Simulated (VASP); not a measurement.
Crystal: InSb.

```
In Sb
1.0
     3.76898    0.00000    0.00000
     0.00000    3.76898    0.00000
     0.00000    0.00000    3.76898
In Sb
1 1
Direct
  0.00000 0.00000 0.00000
  0.50000 0.50000 0.50000
```

Base run:

```yaml
Program: VASP 6.6.1
Functional: r2SCAN
Potentials_or_basis: VASP PAW PBE potentials, release 64 (In_d, Sb)
Cutoff: 550 eV
k_mesh: 6 × 6 × 6
Occupations: fermi-dirac, width 0.02 eV
Spin: no spin polarisation
```

Its results: band gap on the k mesh zero (bands 9 and 10 overlap by 3.55 eV); pressure 0.0 GPa.

**Question.** The run is repeated on the same cell with these changes: functional from r2SCAN to PBE; cutoff from 550 eV to 500 eV. What comes out?

**Answer.** Band gap on the k mesh zero (bands 9 and 10 overlap by 3.42 eV); pressure 1.0 GPa.

Caveats: the structure was generated, so it needn't be the stable form of InSb; spin-orbit coupling is left out, which moves the levels of the heavy elements; the PAW data sets were made with another functional, which shifts forces and pressure a little (at least some runs).

Wall time of the runs with 2 atoms in the input: PBE single point, 8.4 s; r2SCAN single point, 45 s. They ran on one MPI rank of Intel Xeon Platinum 8488C (Sapphire Rapids). Launch command: `mpirun -np 1 vasp_std > vasp.out`. The times give a sense of scale, and aren't a controlled comparison. The hosts were shared, so the times are rough.
